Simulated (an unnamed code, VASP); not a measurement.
# Two plane-wave programs on LiBr

INCAR

```
SYSTEM = LiBr
  PREC = Accurate
  ENCUT = 750
  EDIFF = 1E-6
  ISMEAR = 0
  SIGMA = 0.01
  LREAL = .FALSE.
  LASPH = .TRUE.
  NELM = 120
  ALGO = Normal
  ISIF = 2
  LWAVE = .FALSE.
  LCHARG = .TRUE.
  GGA = PE
  LELF = .TRUE.
  LVHAR = .TRUE.
  NBANDS = 12
  GGA_COMPAT = .FALSE.
```

The input KPOINTS:

```
Automatic mesh
0
G
  3 3 3
  0 0 0
```

Contents of POSCAR:

```
LiBr
1.0
    0.0000000000      2.7506500000      2.7506500000
    2.7506500000      0.0000000000      2.7506500000
    2.7506500000      2.7506500000      0.0000000000
Li Br
1 1
Direct
    0.0164314064      0.0022932175     -0.0004702450
    0.4985728642      0.4998008239      0.5000408435
```

Input for the unnamed code:

```yaml
crystal:
  lattice:
    - [0.0, 2.75065, 2.75065]
    - [2.75065, 0.0, 2.75065]
    - [2.75065, 2.75065, 0.0]
  atoms:
    - { symbol: Li, position: [0.016431406368270944, 0.002293217459274111, -0.00047024498524163896] }
    - { symbol: Br, position: [0.49857286417340424, 0.49980082388557423, 0.5000408435400616] }
basis:
  ecutwfc: 450.0
kpoints:
  mp_grid:
    grid: [3, 3, 3]
hamiltonian:
  xc: pbe
scf:
  occupations:
    method: fixed
output:
  forces: true
```

Alike in both runs: task single point; functional PBE; k mesh 3 × 3 × 3; no spin polarisation.

|  | VASP | unnamed code |
| --- | --- | --- |
| version | VASP 6.6.1 | unnamed code |
| potentials or method | VASP PAW PBE potentials, release 64 (Li_sv, Br), cutoff 750 eV | plane waves, PAW |
| occupations | gaussian, width 0.01 eV | fixed |
| valence electrons in the cell | 10 | 10 |

```csv
,VASP,unnamed code,unnamed code less VASP
rms of the force components (eV/Å),0.018,0.019,+0.0001
```

Atom by atom the forces differ by 0.000 eV/Å (rms over components).

The k mesh is coarse, so the values compare programs but aren't converged.
